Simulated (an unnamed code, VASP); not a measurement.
# One calculation of MgSe, two programs

```
CELL_PARAMETERS angstrom
0.00000 2.96851 2.96851
2.96851 0.00000 2.96851
2.96851 2.96851 0.00000
ATOMIC_POSITIONS crystal
Mg 0.00000 0.00000 0.00000
Se 0.25000 0.25000 0.25000
```

Alike in both runs: task single point; functional PBEsol; k mesh 6 × 6 × 6; no spin polarisation.

|  | VASP | unnamed code |
| --- | --- | --- |
| version | VASP 6.6.1 | unnamed code |
| potentials or method | VASP PAW PBE potentials, release 64 (Mg, Se), cutoff 600 eV | scalar-relativistic, plane waves, PAW |
| occupations | gaussian, width 0.01 eV | fixed |
| valence electrons in the cell | 8 | 26 |

|  | VASP | unnamed code | unnamed code less VASP |
| --- | --- | --- | --- |
| gap on the k mesh at the Fermi level (eV) | 2.52 | 2.52 | -0.003 |
| least direct gap on the mesh (eV) | 2.52 | 2.52 | -0.003 |

VASP's potentials were made for PBE, not for PBEsol, and the unnamed code warns of the same on its side. VASP's potentials hold 8 valence electrons a cell and the unnamed code's 26, so a difference there can come from the potentials and not from the codes.

Cost of the runs:

- unnamed code: 0.56 s of wall time on 4 threads of an AMD EPYC 9R45 (Zen 5), started by `dft run input.yaml --threads 4 --pin off --max-ram 10240MiB --backend cpu --events-out ev --progress --plain --runs-dir out`.

Each time is that of a single run on a shared host, so it is rough. A time includes anything else that the run computed. The unnamed code was a development build.
